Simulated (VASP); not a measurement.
# GaSb: single point with LDA

The system is GaSb.

```
Ga Sb
1.0
     0.00000    3.02443    3.02443
     3.02443    0.00000    3.02443
     3.02443    3.02443    0.00000
Ga Sb
1 1
Cartesian
  0.0000 0.0000 0.0000
  1.5122 1.5122 1.5122
```

| Quantity | Value |
| --- | --- |
| Program | VASP 6.6.1 |
| Task | single point |
| Functional | LDA |
| Potentials or basis | VASP PAW LDA potentials, release 64 (Ga_d, Sb) |
| Cutoff | 500 eV |
| k mesh | 10 × 10 × 10 |
| Occupations | gaussian, width 0.1 eV |
| Spin | no spin polarisation |
| Dipole correction | no |
| Further INCAR settings | ALGO = Normal; EDIFF = 1e-06; NBANDS = 16 |

The pressure is 0.2 GPa and the band gap on the k mesh is 0.12 eV.

Levels at points of the mesh, in eV from the valence-band top:
```csv
k point,band 6,band 7,band 8,band 9,band 10,band 11,band 12,band 13
"(0.00, 0.00, 0.00)",-11.76,0.00,0.00,0.00,0.12,2.74,2.74,2.74
"(0.50, 0.00, 0.00)",-10.05,-6.58,-1.21,-1.21,0.37,3.71,3.71,6.29
"(0.50, 0.50, 0.00)",-9.17,-7.01,-2.70,-2.70,0.79,1.10,8.80,8.80
```

Run time: 19 s on 1 thread of Intel Xeon 8481C, on a shared host, peak memory 0.18 GiB.

Caveat: semilocal functionals underestimate gaps, and a narrow one can read as zero; spin-orbit coupling is left out, which moves the levels of the heavy elements. A k mesh can miss the band edges.
